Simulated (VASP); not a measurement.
## Cd2TeO: single point with PBE

Cd2TeO:

```
Cd Te O
1.0
     4.18556    0.00000    0.00000
     0.00000    4.18556    0.00000
     0.00000    0.00000    5.65774
Cd Te O
2 1 1
Direct
  0.50000 0.00000 0.67072
  0.00000 0.50000 0.32928
  0.00000 0.00000 0.00000
  0.50000 0.50000 0.50000
```

* Program: VASP 6.6.1
* Task: single point
* Functional: PBE
* Potentials or basis: VASP PAW PBE potentials, release 64 (Cd, Te, O)
* Cutoff: 600 eV
* k mesh: 4 × 4 × 4
* Occupations: gaussian, width 0.1 eV
* Spin: no spin polarisation
* Dipole correction: no
* Further INCAR settings: ALGO = Normal; EDIFF = 1e-06; NBANDS = 26

* Pressure: 0.7 GPa
* Largest force: 0.008 eV/Å
* Band gap on the k mesh: zero (bands 18 and 19 overlap by 0.15 eV)

Forces in eV/Å, atoms in the order of the input:
```
Cd   0.000  0.000 -0.008
Cd   0.000  0.000  0.008
Te   0.000  0.000  0.000
O    0.000  0.000  0.000
```

Stress tensor (GPa, compression positive):
```
0.81 0.00 0.00
0.00 0.81 0.00
0.00 0.00 0.42
```

Levels at points of the mesh, in eV from the Fermi level:
```
           k point  band 16  band 17  band 18  band 19  band 20  band 21
(0.00, 0.00, 0.00)    -1.17    -0.81    -0.19    -0.19     3.66     3.76
(0.50, 0.00, 0.00)    -2.35    -2.18    -0.16     2.20     2.43     4.10
(0.50, 0.50, 0.00)    -2.05    -2.05    -1.58     1.87     3.01     3.67
(0.00, 0.00, 0.50)    -2.10    -0.35    -0.35     2.09     3.13     4.28
(0.50, 0.00, 0.50)    -1.37    -1.30    -0.04     0.44     3.73     4.62
(0.50, 0.50, 0.50)    -2.60    -2.51    -2.51     3.17     3.17     4.19
```

Wall time 56 s on 1 thread of Intel Xeon 8481C, on a shared host, peak memory 0.26 GiB.

Caveat: the k points lie up to 0.38 Å⁻¹ apart; semilocal functionals underestimate gaps, and a narrow one can read as zero; spin-orbit coupling is left out, which moves the levels of the heavy elements.
